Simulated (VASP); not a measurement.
# NiO (P-6m2) in VASP: single point with LDA+U

Aim: the single point of NiO with LDA+U.

Program: VASP 6.6.1. These are calculated values, not measurements. Logs are shortened: lines on timing, memory, paths and dates and some standing lists are left out, and cuts for length are marked.

**1. The cell of the first run**

It takes space group P-6m2 (No. 187, hexagonal). The conventional cell has a = 2.783 Å, b = 2.783 Å, c = 2.716 Å, α = 90.00°, β = 90.00°, γ = 120.00°. Ni (site symmetry -6m2) has 6 O at 2.10 Å and 8 Ni at 2.72 to 2.78 Å within 2.8 Å. O (site symmetry -6m2) has 6 Ni at 2.10 Å and 8 O at 2.72 to 2.78 Å within 2.8 Å.

**2. Single point, LDA+U**

Contents of INCAR:

```
PREC = Accurate
ENCUT = 600
EDIFF = 1E-6
ISMEAR = 0
SIGMA = 0.05
LREAL = F
LASPH = T
NELM = 200
ALGO = Normal
ISIF = 2
LWAVE = F
LCHARG = T
LMAXMIX = 4
LDAU = T
LDAUTYPE = 2
LDAUL = 2 -1
LDAUU = 3 0
LDAUJ = 0 0
LDAUPRINT = 1
GGA = CA
LELF = T
LVHAR = T
NBANDS = 24
GGA_COMPAT = F
```

Contents of KPOINTS:

```
Automatic mesh
0
Gamma
  8 8 8
```

Contents of POSCAR:

```
NiO
1.0
    2.7830607900      0.0000000000      0.0000000000
   -1.3915303900      2.4102013400      2.7161294400
    0.0000000000      0.0000000000      5.4322588800
Ni O
2 2
Direct
    0.0000000000      0.0000000000      0.0000000000
    0.0000000000      0.0000000000      0.5000000000
    0.6666666667      0.3333333333      0.0833333333
    0.6666666667      0.3333333333      0.5833333333
```

Potentials or basis: VASP PAW LDA potentials, release 64 (Ni, O).

Started as:

```console
$ cat potpaw_LDA.64/Ni/POTCAR potpaw_LDA.64/O/POTCAR > POTCAR
$ mpirun -np 1 vasp_std > vasp.out
```

OUTCAR:

```text
PREC = Accurate
   ENCUT = 600
   EDIFF = 1E-6
   ISMEAR = 0
   LREAL = F
   LASPH = T
   NELM = 200
   ISIF = 2
   GGA = CA

 ion  position               nearest neighbor table
   1  0.000  0.000  0.000-   4 2.10   3 2.10   3 2.10   4 2.10   3 2.10   4 2.10   2 2.72   2 2.72
                             2 2.78   2 2.78   2 2.78   2 2.78
   2  0.000  0.000  0.500-   3 2.10   4 2.10   4 2.10   3 2.10   4 2.10   3 2.10   1 2.72   1 2.72
                             1 2.78   1 2.78   1 2.78   1 2.78
   3  0.667  0.333  0.083-   2 2.10   1 2.10   1 2.10   2 2.10   1 2.10   2 2.10
   4  0.667  0.333  0.583-   1 2.10   2 2.10   2 2.10   1 2.10   2 2.10   1 2.10

  LATTYP: Found a body centered orthorhombic cell.
 ALAT       =     2.7830607900
 B/A-ratio  =     1.7320508044
 C/A-ratio  =     1.9519009069

  Lattice vectors:

 A1 = (   1.3915304000,   2.4102013400,  -2.7161294400)
 A2 = (  -1.3915304000,  -2.4102013400,  -2.7161294400)
 A3 = (  -1.3915303900,   2.4102013400,   2.7161294400)

Analysis of symmetry for initial positions (statically):
=====================================================================
 Subroutine PRICEL returns following result:

  LATTYP: Found a hexagonal cell.
 ALAT       =     2.7830607887
 C/A-ratio  =     0.9759504539

  Lattice vectors:

 A1 = (  -1.3915304000,  -2.4102013400,   0.0000000000)
 A2 = (   2.7830607900,   0.0000000000,   0.0000000000)
 A3 = (   0.0000000000,   0.0000000000,   2.7161294400)

   2 primitive cells build up your supercell.

 Routine SETGRP: Setting up the symmetry group for a
 body centered orthorhombic supercell.

 Subroutine GETGRP returns: Found  4 space group operations
 (whereof  4 operations were pure point group operations)
 out of a pool of  8 trial point group operations.

The static configuration has the point symmetry C_2v.

Analysis of symmetry for dynamics (positions and initial velocities):
=====================================================================
 Subroutine PRICEL returns following result:

  LATTYP: Found a hexagonal cell.
 ALAT       =     2.7830607887
 C/A-ratio  =     0.9759504539

  Lattice vectors:

 A1 = (  -1.3915304000,  -2.4102013400,   0.0000000000)
 A2 = (   2.7830607900,   0.0000000000,   0.0000000000)
 A3 = (   0.0000000000,   0.0000000000,   2.7161294400)

   2 primitive cells build up your supercell.

 Routine SETGRP: Setting up the symmetry group for a
 body centered orthorhombic supercell.

 Subroutine GETGRP returns: Found  4 space group operations
 (whereof  4 operations were pure point group operations)
 out of a pool of  8 trial point group operations.

The dynamic configuration has the point symmetry C_2v.

 Subroutine INISYM returns: Found  4 space group operations
 (whereof  4 operations are pure point group operations),
 and found     2 'primitive' translations

----------------------------------------------------------------------------------------

                                     Primitive cell

  volume of cell :      18.2191

  direct lattice vectors                    reciprocal lattice vectors
    -1.391530400 -2.410201340  0.000000000     0.000000000 -0.414903097  0.000000000
     2.783060790  0.000000000  0.000000000     0.359316621 -0.207451549  0.000000000
     0.000000000  0.000000000  2.716129440     0.000000000  0.000000000  0.368170966

  length of vectors
     2.783060789  2.783060790  2.716129440     0.414903097  0.414903097  0.368170966

[... 108 lines left out ...]
   J (eV)           for each species LDAUJ =   0.0  0.0
   GGA     = CA    functional components
   LHFCALC =     F    Hartree Fock is set to
   AEXX    =    0.0000 exact exchange contribution
   IVDW    =     0    specifies the selected vdW correction
   LEPSILON=     F    determine dielectric tensor
   LRPA    =     F    only Hartree local field effects (RPA)
 non-spin polarized calculation
 Gauss-broadening in eV      SIGMA  =   0.05
  energy-cutoff  :      600.00
  volume of cell :       36.44
 maximum number of plane-waves:      1242
 NGX is ok and might be reduce to    24

atom =   1  type =  1  l = 2

 onsite density matrix

spin component  1

  0.9103 -0.0000 -0.0000  0.0000  0.0000
 -0.0000  0.7247  0.0000  0.0000 -0.0000
 -0.0000  0.0000  0.9638  0.0000  0.0001
  0.0000  0.0000  0.0000  0.7288  0.0000
  0.0000 -0.0000  0.0001  0.0000  0.9099

spin component  2

  0.9103 -0.0000 -0.0000  0.0000  0.0000
 -0.0000  0.7247  0.0000  0.0000 -0.0000
 -0.0000  0.0000  0.9638  0.0000  0.0001
  0.0000  0.0000  0.0000  0.7288  0.0000
  0.0000 -0.0000  0.0001  0.0000  0.9099

 occupancies and eigenvectors

  o =  0.7247  v =  0.0000  1.0000  0.0000 -0.0000  0.0000  0.0000  0.0000  0.0000  0.0000  0.0000      0.0000  0.0000  0.0000  0.0000  0.0000  0.0000  0.0000  0.0000  0.0000  0.0000
  o =  0.7247  v =  0.0000  0.0000  0.0000  0.0000  0.0000  0.0000  1.0000  0.0000 -0.0000  0.0000      0.0000  0.0000  0.0000  0.0000  0.0000  0.0000  0.0000  0.0000  0.0000  0.0000
  o =  0.7288  v = -0.0000  0.0000 -0.0000  1.0000 -0.0000  0.0000  0.0000  0.0000  0.0000  0.0000      0.0000  0.0000  0.0000  0.0000  0.0000  0.0000  0.0000  0.0000  0.0000  0.0000
  o =  0.7288  v =  0.0000  0.0000  0.0000  0.0000  0.0000 -0.0000  0.0000 -0.0000  1.0000 -0.0000      0.0000  0.0000  0.0000  0.0000  0.0000  0.0000  0.0000  0.0000  0.0000  0.0000
  o =  0.9099  v =  0.0000  0.0000  0.0027 -0.0000 -1.0000  0.0000  0.0000  0.0000  0.0000  0.0000      0.0000  0.0000  0.0000  0.0000  0.0000  0.0000  0.0000  0.0000  0.0000  0.0000
  o =  0.9099  v =  0.0000  0.0000  0.0000  0.0000  0.0000  0.0000  0.0000  0.0027 -0.0000 -1.0000      0.0000  0.0000  0.0000  0.0000  0.0000  0.0000  0.0000  0.0000  0.0000  0.0000
  o =  0.9103  v =  0.0000  0.0000  0.0000  0.0000  0.0000 -1.0000  0.0000 -0.0000 -0.0000 -0.0000      0.0000  0.0000  0.0000  0.0000  0.0000  0.0000  0.0000  0.0000  0.0000  0.0000
  o =  0.9103  v = -1.0000  0.0000 -0.0000 -0.0000 -0.0000  0.0000  0.0000  0.0000  0.0000  0.0000      0.0000  0.0000  0.0000  0.0000  0.0000  0.0000  0.0000  0.0000  0.0000  0.0000
  o =  0.9638  v =  0.0000  0.0000  0.0000  0.0000  0.0000  0.0000  0.0000 -1.0000 -0.0000 -0.0027      0.0000  0.0000  0.0000  0.0000  0.0000  0.0000  0.0000  0.0000  0.0000  0.0000
  o =  0.9638  v =  0.0000  0.0000 -1.0000 -0.0000 -0.0027  0.0000  0.0000  0.0000  0.0000  0.0000      0.0000  0.0000  0.0000  0.0000  0.0000  0.0000  0.0000  0.0000  0.0000  0.0000

atom =   2  type =  1  l = 2

 onsite density matrix

spin component  1

  0.9103 -0.0000 -0.0000  0.0000  0.0000
 -0.0000  0.7247  0.0000  0.0000 -0.0000
 -0.0000  0.0000  0.9638  0.0000  0.0001
  0.0000  0.0000  0.0000  0.7288  0.0000
  0.0000 -0.0000  0.0001  0.0000  0.9099

spin component  2

  0.9103 -0.0000 -0.0000  0.0000  0.0000
 -0.0000  0.7247  0.0000  0.0000 -0.0000
 -0.0000  0.0000  0.9638  0.0000  0.0001
  0.0000  0.0000  0.0000  0.7288  0.0000
  0.0000 -0.0000  0.0001  0.0000  0.9099

 occupancies and eigenvectors

  o =  0.7247  v =  0.0000  1.0000  0.0000 -0.0000  0.0000  0.0000  0.0000  0.0000  0.0000  0.0000      0.0000  0.0000  0.0000  0.0000  0.0000  0.0000  0.0000  0.0000  0.0000  0.0000
  o =  0.7247  v =  0.0000  0.0000  0.0000  0.0000  0.0000  0.0000  1.0000  0.0000 -0.0000  0.0000      0.0000  0.0000  0.0000  0.0000  0.0000  0.0000  0.0000  0.0000  0.0000  0.0000
  o =  0.7288  v = -0.0000  0.0000  0.0000  1.0000 -0.0000  0.0000  0.0000  0.0000  0.0000  0.0000      0.0000  0.0000  0.0000  0.0000  0.0000  0.0000  0.0000  0.0000  0.0000  0.0000
  o =  0.7288  v =  0.0000  0.0000  0.0000  0.0000  0.0000 -0.0000  0.0000  0.0000  1.0000 -0.0000      0.0000  0.0000  0.0000  0.0000  0.0000  0.0000  0.0000  0.0000  0.0000  0.0000
  o =  0.9099  v =  0.0000  0.0000  0.0027 -0.0000 -1.0000  0.0000  0.0000  0.0000  0.0000  0.0000      0.0000  0.0000  0.0000  0.0000  0.0000  0.0000  0.0000  0.0000  0.0000  0.0000
  o =  0.9099  v =  0.0000  0.0000  0.0000  0.0000  0.0000  0.0000  0.0000  0.0027 -0.0000 -1.0000      0.0000  0.0000  0.0000  0.0000  0.0000  0.0000  0.0000  0.0000  0.0000  0.0000
  o =  0.9103  v =  0.0000  0.0000  0.0000  0.0000  0.0000 -1.0000  0.0000 -0.0000 -0.0000 -0.0000      0.0000  0.0000  0.0000  0.0000  0.0000  0.0000  0.0000  0.0000  0.0000  0.0000
  o =  0.9103  v = -1.0000  0.0000 -0.0000 -0.0000 -0.0000  0.0000  0.0000  0.0000  0.0000  0.0000      0.0000  0.0000  0.0000  0.0000  0.0000  0.0000  0.0000  0.0000  0.0000  0.0000
  o =  0.9638  v =  0.0000  0.0000  0.0000  0.0000  0.0000  0.0000  0.0000 -1.0000 -0.0000 -0.0027      0.0000  0.0000  0.0000  0.0000  0.0000  0.0000  0.0000  0.0000  0.0000  0.0000
  o =  0.9638  v =  0.0000  0.0000 -1.0000 -0.0000 -0.0027  0.0000  0.0000  0.0000  0.0000  0.0000      0.0000  0.0000  0.0000  0.0000  0.0000  0.0000  0.0000  0.0000  0.0000  0.0000

 number of electron      32.0000005 magnetization

 Free energy of the ion-electron system (eV)
  ---------------------------------------------------
  ext. energy  EPLUGINS =         0.00000000
  ---------------------------------------------------
  free energy    TOTEN  =       -22.15032939 eV

  energy without entropy =      -22.14679178  energy(sigma->0) =      -22.14856058

 E-fermi :   6.8483     XC(G=0): -13.1745

 val. band max:        6.8355057150   @ k =   0.1250  -0.0000   0.1250
 cond. band min:       6.8541549651   @ k =  -0.3750   0.1250   0.5000
 fundamental gap:      0.0186492501
 Fermi energy:         6.8483257446

 k-point     1 :       0.0000    0.0000    0.0000
  band No.  band energies     occupation
      1     -12.8817      2.00000
      2     -10.9997      2.00000
      3       0.2593      2.00000
      4       0.7152      2.00000
      5       2.1849      2.00000
      6       2.8313      2.00000
[... 637 lines left out ...]
     23      20.1255      0.00000
     24      22.1237      0.00000

 [... further k-points ...]
[... 5 lines left out ...]
  --------------------------------------------------------------------------------------
  -------------------------------------------------------------------------------------
  Total       -4.8071908     -4.8151672     -6.7936455     -0.0000000      0.0000000      0.0000000
  in kB     -211.3710309   -211.7217544   -298.7149720     -0.0000004      0.0000000      0.0000000
  external PRESSURE =    -240.6025858 kB  Pullay stress =       0.0000000 kB

 VOLUME and BASIS-vectors are now :
 -----------------------------------------------------------------------------
  energy-cutoff  :      600.00
  volume of cell :       36.44
      direct lattice vectors                 reciprocal lattice vectors
     2.783060790  0.000000000  0.000000000     0.359316621  0.207451548  0.000000000
    -1.391530390  2.410201340  2.716129440     0.000000000  0.414903097  0.000000000
     0.000000000  0.000000000  5.432258880     0.000000000 -0.207451548  0.184085483

 POSITION                                       TOTAL-FORCE (eV/Angst)
 -----------------------------------------------------------------------------------
      0.00000      0.00000      0.00000        -0.000000     -0.044642      0.000000
      0.00000      0.00000      2.71613        -0.000000     -0.044642      0.000000
      1.39153      0.80340      1.35806         0.000000      0.044642     -0.000000
      1.39153      0.80340      4.07419         0.000000      0.044642     -0.000000
 -----------------------------------------------------------------------------------
    total drift:                               -0.000007     -0.000006     -0.000022

  FREE ENERGIE OF THE ION-ELECTRON SYSTEM (eV)
  ---------------------------------------------------
  free  energy   TOTEN  =       -22.1503293862 eV

  energy  without entropy=      -22.1467917808  energy(sigma->0) =      -22.14856058
```

Wall time 3.6 min (1 thread of Oxide Virtual Turin-like, shared host); peak memory 0.19 GiB.

Results:

- Free energy: -22.1503 eV
- Pressure: -24.1 GPa
- Largest force: 0.045 eV/Å
- Band gap on the k mesh: zero (bands 16 and 17 overlap by 0.36 eV)

Forces in eV/Å, atoms in the order of the input:
```
Ni   0.000 -0.045  0.000
Ni   0.000 -0.045  0.000
O    0.000  0.045  0.000
O    0.000  0.045  0.000
```

Stress tensor (GPa, compression positive):
```
-21.14   0.00   0.00
  0.00 -21.17   0.00
  0.00   0.00 -29.87
```

Levels at points of the mesh, in eV from the Fermi level:
```csv
k point,band 14,band 15,band 16,band 17,band 18,band 19
"(0.00, 0.00, 0.00)",-0.89,-0.41,0.03,0.03,1.10,1.86
"(0.50, 0.00, 0.00)",-0.89,-0.74,-0.41,0.75,1.10,6.03
"(0.00, 0.50, 0.00)",-0.91,-0.74,0.09,0.09,0.75,6.64
"(0.00, 0.00, 0.50)",-1.10,-0.24,-0.24,0.31,0.31,6.00
"(0.50, 0.00, 0.50)",-0.97,-0.33,-0.33,0.45,0.45,7.53
```

Eigenvalues of the final occupation matrices:
```
    site  spin  trace               eigenvalues
site 1 d     1   4.24  0.72 0.73 0.91 0.91 0.96
site 1 d     2   4.24  0.72 0.73 0.91 0.91 0.96
site 2 d     1   4.24  0.72 0.73 0.91 0.91 0.96
site 2 d     2   4.24  0.72 0.73 0.91 0.91 0.96
```

Caveat: the stress differs along the axes, from -30 to -21 GPa; the run has no spin polarisation; U without spin polarisation on a metal has little footing. Spin polarisation is off, so any magnetic state and its effect on volume and gap are missing.
